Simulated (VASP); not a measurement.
Input of a VASP 6.6.1 run:

INCAR

```
PREC = Accurate
ENCUT = 600
EDIFF = 1E-6
ISMEAR = 0
SIGMA = 0.01
LREAL = False
LASPH = True
NELM = 120
ALGO = Normal
ISIF = 2
LWAVE = False
LCHARG = True
GGA = PE
LELF = True
LVHAR = True
NBANDS = 16
GGA_COMPAT = False
```

KPOINTS

```
Automatic mesh
0
Gamma
  12 12 6
```

The input POSCAR:

```
BN
1.0
    2.5545151803      0.0000000000      0.0000000000
   -1.2772575901      2.2122750405      0.0000000000
    0.0000000000      0.0000000000      4.2245491859
B N
2 2
Direct
    0.3333333333      0.6666666667     -0.0473275792
    0.6666666667      0.3333333333      0.4526724208
    0.3333333333      0.6666666667      0.4213275792
    0.6666666667      0.3333333333      0.9213275792
```

Potentials or basis: VASP PAW PBE potentials, release 64 (B, N).

The run is started by

```sh
$ cat potpaw_PBE.64/B/POTCAR potpaw_PBE.64/N/POTCAR > POTCAR
$ mpirun -np 1 vasp_std > vasp.out
```

Problem. Estimate the largest force.

Solution. 1.702 eV/Å.

Problem. Predict the pressure.

Solution. 22.8 GPa.

Problem. Estimate the band gap on the k mesh.

Solution. 3.40 eV (least direct gap 5.48 eV).

Forces on the atoms (eV/Å):
```
B    0.000  0.000  1.702
B    0.000  0.000  1.702
N    0.000  0.000 -1.702
N    0.000  0.000 -1.702
```

Caveat: the cell differs from its parent crystal (atoms moved along the polar distortion); the stress differs along the axes, from 4 to 60 GPa; forces of over 1 eV/Å act on the atoms, so gaps and moduli don't describe the material at rest. A k mesh can miss the band edges.

The PBE single point behind this (4 atoms in its input) took 49 s of wall time on one MPI rank of Intel Xeon 8481C. The host was shared with other jobs, which can slow a run.
